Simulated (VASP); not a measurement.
# LiAg3 (Pm-3m) in VASP: single point with LDA

Aim: the single point of LiAg3 with LDA.

All numbers are computed with VASP 6.6.1; they aren't measurements. Logs are shortened: lines on timing, memory, paths and dates and some standing lists are left out, and cuts for length are marked.

### 1 The cell of the first run

The structure is cubic, space group Pm-3m (No. 221). The conventional cell has a = 3.965 Å, b = 3.965 Å, c = 3.965 Å, α = 90.00°, β = 90.00°, γ = 90.00°. Within 3.7 Å of Li (site symmetry m-3m) lie 12 Ag at 2.80 Å. Ag (site symmetry 4/mmm) has 4 Li at 2.80 Å and 8 Ag at 2.80 Å within 3.7 Å.

### 2 Single point, LDA

File INCAR:

```
  PREC = Accurate
  ENCUT = 750
  EDIFF = 1E-6
  ISMEAR = -1
  SIGMA = 0.1
  LREAL = F
  LASPH = T
  NELM = 120
  ALGO = Normal
  ISIF = 2
  LWAVE = F
  LCHARG = F
  NBANDS = 26
  GGA_COMPAT = F
```

File KPOINTS:

```
Automatic mesh
0
Gamma
  5 5 5
```

File POSCAR:

```
LiAg3
1.0
    3.9650615801      0.0000000000      0.0000000000
    0.0000000000      3.9650615801      0.0000000000
    0.0000000000      0.0000000000      3.9650615801
Li Ag
1 3
Direct
    0.0000000000      0.0000000000      0.0000000000
    0.0000000000      0.5000000000      0.5000000000
    0.5000000000      0.0000000000      0.5000000000
    0.5000000000      0.5000000000      0.0000000000
```

Potentials or basis: VASP PAW LDA potentials, release 64 (Li_sv, Ag).

Command:

```bash
$ cat potpaw_LDA.64/Li_sv/POTCAR potpaw_LDA.64/Ag/POTCAR > POTCAR
$ mpirun -np 1 vasp_std > vasp.out
```

OUTCAR:

```text
PREC = Accurate
   ENCUT = 750
   EDIFF = 1E-6
   ISMEAR = -1
   LREAL = F
   LASPH = T
   NELM = 120
   ISIF = 2

 ion  position               nearest neighbor table
   1  0.000  0.000  0.000-   2 2.80   3 2.80   4 2.80   2 2.80   3 2.80   2 2.80   4 2.80   2 2.80
                             3 2.80   4 2.80   3 2.80   4 2.80
   2  0.000  0.500  0.500-   1 2.80   3 2.80   4 2.80   1 2.80   4 2.80   1 2.80   3 2.80   1 2.80
                             3 2.80   4 2.80   4 2.80   3 2.80
   3  0.500  0.000  0.500-   1 2.80   2 2.80   4 2.80   1 2.80   4 2.80   2 2.80   4 2.80   4 2.80
                             1 2.80   2 2.80   1 2.80   2 2.80
   4  0.500  0.500  0.000-   1 2.80   2 2.80   3 2.80   2 2.80   3 2.80   1 2.80   3 2.80   3 2.80
                             1 2.80   2 2.80   2 2.80   1 2.80

  LATTYP: Found a simple cubic cell.
 ALAT       =     3.9650615801

  Lattice vectors:

 A1 = (   3.9650615801,   0.0000000000,   0.0000000000)
 A2 = (   0.0000000000,   3.9650615801,   0.0000000000)
 A3 = (   0.0000000000,   0.0000000000,   3.9650615801)

Analysis of symmetry for initial positions (statically):
=====================================================================
 Subroutine PRICEL returns:
 Original cell was already a primitive cell.

 Routine SETGRP: Setting up the symmetry group for a
 simple cubic supercell.

 Subroutine GETGRP returns: Found 48 space group operations
 (whereof 48 operations were pure point group operations)
 out of a pool of 48 trial point group operations.

The static configuration has the point symmetry O_h .

Analysis of symmetry for dynamics (positions and initial velocities):
=====================================================================
 Subroutine PRICEL returns:
 Original cell was already a primitive cell.

 Routine SETGRP: Setting up the symmetry group for a
 simple cubic supercell.

 Subroutine GETGRP returns: Found 48 space group operations
 (whereof 48 operations were pure point group operations)
 out of a pool of 48 trial point group operations.

The dynamic configuration has the point symmetry O_h .

 Subroutine INISYM returns: Found 48 space group operations
 (whereof 48 operations are pure point group operations),
 and found     1 'primitive' translations

----------------------------------------------------------------------------------------

                                     Primitive cell

[... 78 lines left out ...]
   NELM   =    120;   NELMIN=  2; NELMDL= -5     # of ELM steps
   EDIFF  = 0.1E-05   stopping-criterion for ELM
   LREAL  =      F    real-space projection
   EDIFFG = 0.1E-04   stopping-criterion for IOM
   NSW    =      0    number of steps for IOM
   IBRION =     -1    ionic relax: 0-MD 1-quasi-New 2-CG
   NFREE  =      0    steps in history (QN), initial steepest desc. (CG)
   ISIF   =      2    stress and relaxation
   ISYM   =      2    0-nonsym 1-usesym 2-fastsym
   POTIM  = 0.5000    time-step for ionic-motion
   TEBEG  =    0.0;   TEEND  =   0.0 temperature during run
   PSTRESS=    0.0 pullay stress
   NELECT =      36.0000    total number of electrons
   NUPDOWN=      -1.0000    fix difference up-down
   EMIN   =  10.00;   EMAX   =-10.00  energy-range for DOS
   EFERMI =   0.00;   METHOD = LEGACY
   ISMEAR =    -1;   SIGMA  =   0.10  broadening in eV -4-tet -1-fermi 0-gaus
   EFERMI_NEDOS =   21; number of points for ismear=-14 and -15
   IALGO  =     38    algorithm
   IMIX   =      4    mixing-type and parameters
     AMIX     =   0.40;   BMIX     =  1.00
     AMIX_MAG =   1.60;   BMIX_MAG =  1.00
  volume/ion in A,a.u.               =      15.58       105.17
  Fermi-wavevector in a.u.,A,eV,Ry     =   1.363303  2.576269 25.287722  1.858595
  Thomas-Fermi vector in A             =   2.489718
   LORBIT       =      0    0 simple, 1 ext, 2 COOP (PROOUT), +10 PAW based schemes
   GGA     = CA    functional components
   LHFCALC =     F    Hartree Fock is set to
   AEXX    =    0.0000 exact exchange contribution
   IVDW    =     0    specifies the selected vdW correction
   LEPSILON=     F    determine dielectric tensor
   LRPA    =     F    only Hartree local field effects (RPA)
 non-spin polarized calculation
  energy-cutoff  :      750.00
  volume of cell :       62.34
 maximum number of plane-waves:      2945
 NGX is ok and might be reduce to    36

 number of electron      36.0000000 magnetization

 Free energy of the ion-electron system (eV)
  ---------------------------------------------------
  ext. energy  EPLUGINS =         0.00000000
  ---------------------------------------------------
  free energy    TOTEN  =       -13.94718060 eV

  energy without entropy =      -13.88260083  energy(sigma->0) =      -13.91489072

 E-fermi :   7.1956     XC(G=0): -11.8780

 val. band max:        7.1265125599   @ k =   0.4000   0.4000   0.2000
 cond. band min:       7.2891061588   @ k =   0.4000   0.4000   0.4000
 fundamental gap:      0.1625935989
 Fermi energy:         7.1955906447

 k-point     1 :       0.0000    0.0000    0.0000
  band No.  band energies     occupation
      1     -37.4932      2.00000
      2      -0.3239      2.00000
      3       0.7300      2.00000
      4       1.0809      2.00000
      5       1.0809      2.00000
      6       1.0809      2.00000
[... 279 lines left out ...]
     25      21.9149      0.00000
     26      21.9186      0.00000

------------------------ aborting loop because EDIFF is reached ----------------------------------------

  FORCE on cell =-STRESS in cart. coord.  units (eV):
  Direction    XX          YY          ZZ          XY          YZ          ZX
  --------------------------------------------------------------------------------------
  -------------------------------------------------------------------------------------
  Total       -0.5074619     -0.5074619     -0.5074619     -0.0000000      0.0000000     -0.0000000
  in kB      -13.0426013    -13.0426013    -13.0426013     -0.0000000      0.0000000     -0.0000000
  external PRESSURE =     -13.0426013 kB  Pullay stress =       0.0000000 kB

 VOLUME and BASIS-vectors are now :
 -----------------------------------------------------------------------------
  energy-cutoff  :      750.00
  volume of cell :       62.34
      direct lattice vectors                 reciprocal lattice vectors
     3.965061580  0.000000000  0.000000000     0.252202893  0.000000000  0.000000000
     0.000000000  3.965061580  0.000000000     0.000000000  0.252202893  0.000000000
     0.000000000  0.000000000  3.965061580     0.000000000  0.000000000  0.252202893

 POSITION                                       TOTAL-FORCE (eV/Angst)
 -----------------------------------------------------------------------------------
      0.00000      0.00000      0.00000         0.000000      0.000000      0.000000
      0.00000      1.98253      1.98253         0.000000      0.000000      0.000000
      1.98253      0.00000      1.98253         0.000000      0.000000      0.000000
      1.98253      1.98253      0.00000         0.000000      0.000000      0.000000
 -----------------------------------------------------------------------------------
    total drift:                                0.000000      0.000000      0.000000

  FREE ENERGIE OF THE ION-ELECTRON SYSTEM (eV)
  ---------------------------------------------------
  free  energy   TOTEN  =       -13.9471806013 eV

  energy  without entropy=      -13.8826008294  energy(sigma->0) =      -13.91489072
```

Wall time 26 s (1 thread of Intel Xeon 8481C, shared host); peak memory 0.18 GiB.

What came out:

```
Free energy            : -13.9472 eV
Pressure               : -1.3 GPa
Band gap on the k mesh : zero (bands 18 and 19 overlap by 1.85 eV)
```

Levels at points of the mesh, in eV from the Fermi level:
| k point | band 16 | band 17 | band 18 | band 19 | band 20 | band 21 |
| --- | --- | --- | --- | --- | --- | --- |
| (0.00, 0.00, 0.00) | -2.58 | -2.58 | 1.71 | 1.71 | 1.71 | 6.58 |

The gap in the log of VASP goes by the Fermi energy; the results here count the filled bands.